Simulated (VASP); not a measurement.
Mg:

```
CELL_PARAMETERS angstrom
-1.86984 1.83121 1.81572
1.61252 -1.90137 1.61423
1.92270 1.95423 -1.89126
ATOMIC_POSITIONS crystal
Mg 0.00000 0.00000 0.00000
```

| Item | Value |
| --- | --- |
| Program | VASP 6.6.1 |
| Task | relaxation of cell and atoms |
| Functional | PBE |
| Potentials or basis | VASP PAW PBE potentials, release 64 (Mg) |
| Cutoff | 600 eV |
| k mesh | 14 × 14 × 14 |
| Occupations | gaussian, width 0.15 eV |
| Spin | no spin polarisation |

At the start: pressure 0.9 GPa; volume 22.80 Å³/atom.

Where does the relaxation end?

Over 39 steps the energy falls by 72.1 meV/atom and the volume is 23.09 Å³/atom (+1.3 %); space group P-1 (No. 2, to 0.1 Å) before, Fm-3m (No. 225, to 0.1 Å).

The path:
```
step  energy change (eV)  largest force (eV/Å)  pressure (GPa)  volume (Å³)
   1              0.0000                0.0000            0.87        22.80
   2             -0.0340                0.0000           -0.17        23.19
   3             -0.0529                0.0000           -1.09        23.65
   4             -0.0531                0.0000           -1.14        23.69
   5             -0.0568                0.0000           -0.19        23.01
   6             -0.0569                0.0000           -0.03        22.90
   7             -0.0574                0.0000            0.04        22.86
   8             -0.0577                0.0000            0.14        22.80
   9             -0.0580                0.0000            0.00        22.89
  10             -0.0581                0.0000           -0.20        23.03
  11             -0.0583                0.0000           -0.06        22.95
  12             -0.0585                0.0000            0.13        22.84
  13             -0.0584                0.0000            0.56        22.61
  14             -0.0585                0.0000            0.27        22.76
  15             -0.0586                0.0000            0.28        22.76
  16             -0.0589                0.0000            0.33        22.74
  17             -0.0596                0.0000            0.45        22.70
  18             -0.0618                0.0000            0.72        22.59
  19             -0.0597                0.0000            1.42        22.29
  20             -0.0620                0.0000            1.02        22.47
  21             -0.0621                0.0000            0.98        22.49
  22             -0.0622                0.0000            0.97        22.50
  23             -0.0624                0.0000            0.96        22.51
  24             -0.0629                0.0000            0.93        22.54
  25             -0.0621                0.0000            0.90        22.59
  26             -0.0630                0.0000            0.92        22.56
  27             -0.0635                0.0000            0.84        22.60
  28             -0.0649                0.0000            0.62        22.74
  29             -0.0662                0.0000            0.20        22.99
  30             -0.0663                0.0000            0.08        23.07
  31             -0.0674                0.0000            0.04        23.08
  32             -0.0699                0.0000           -0.07        23.14
  33             -0.0710                0.0000           -0.24        23.25
  34             -0.0713                0.0000           -0.19        23.21
  35             -0.0715                0.0000           -0.10        23.15
  36             -0.0719                0.0000            0.15        22.99
  37             -0.0719                0.0000            0.19        22.97
  38             -0.0720                0.0000            0.10        23.03
  39             -0.0721                0.0000            0.00        23.09
```

Final structure:
```yaml
crystal:
  lattice:
    - [-1.60017, 2.25568, 1.60358]
    - [1.60657, -2.25910, 1.59253]
    - [1.59020, 2.26406, -1.59967]
  atoms:
    - { symbol: Mg, position: [0.00000, 0.00000, 0.00000] }
```

The PBE cell relaxation behind this took 45 min (wall time) on one MPI rank of AMD EPYC 7R43 (Zen 3). Launch command: `mpirun -np 1 vasp_std > vasp.out`. The host was shared with other jobs, which can slow a run.
